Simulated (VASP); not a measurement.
Runs of VASP 6.6.1 on AcSiOs. The structure is that of space group P-6m2 (No. 187), or close to it. The cells are those of the table. 

| task | cell | k mesh | cutoff (eV) | gap on the mesh (eV) | pressure (GPa) |
| --- | --- | --- | --- | --- | --- |
| single point | a = 4.139, b = 4.139, c = 4.595 Å, angles 90.0, 90.0, 120.0°, 3 atoms | 8 × 8 × 8 | 520 | none | 0.0 |
| relaxation of shape and atoms at fixed volume | relaxed from a = 4.142, b = 4.142, c = 4.588 Å, angles 90.0, 90.0, 120.0°, 3 atoms | 8 × 8 × 8 | 600 | none | 0.0 |
| relaxation of shape and atoms at fixed volume | relaxed from a = 4.164, b = 4.164, c = 4.622 Å, angles 90.0, 90.0, 120.0°, 3 atoms | 8 × 8 × 8 | 600 | none | -1.9 |
| single point | a = 4.152, b = 4.152, c = 4.649 Å, angles 90.0, 90.0, 120.0°, 3 atoms | 8 × 8 × 8 | 520 | none | -1.9 |
| single point | a = 4.137, b = 4.137, c = 4.592 Å, angles 90.0, 90.0, 120.0°, 3 atoms | 8 × 8 × 8 | 520 | none | 0.2 |
| single point | a = 4.369, b = 4.369, c = 4.705 Å, angles 90.0, 90.0, 120.0°, 3 atoms | 6 × 6 × 4 | 520 | none | (a) |

Alike in all rows: level PBEsol; potentials or basis VASP PAW PBE potentials, release 64 (Ac, Os, Si); no spin polarisation; smearing gaussian 0.05 eV.

Q: Fill in the values left out.

A: (a) -12.3.

Caveats: the PAW data sets were made with another functional, which shifts forces and pressure a little; spin-orbit coupling is left out, which moves the levels of the heavy elements; the stress differs along the axes, from -14 to -9 GPa (at least some runs).

A k mesh can miss the band edges, and the runs leave out spin-orbit coupling on Ac, Os.

A gap of «none» marks levels without a gap at the run's occupations.

Wall-clock times with 3 atoms in the input: PBEsol single point (4 runs), 30 to 56 s each; PBEsol cell relaxation (2 runs), 84 s to 1.9 min each. They ran on one MPI rank of Intel Xeon Platinum 8375C (Ice Lake). Launch command: `mpirun -np 1 vasp_std > vasp.out`. This isn't a like-for-like benchmark. The hosts were shared with other jobs, which can slow a run.
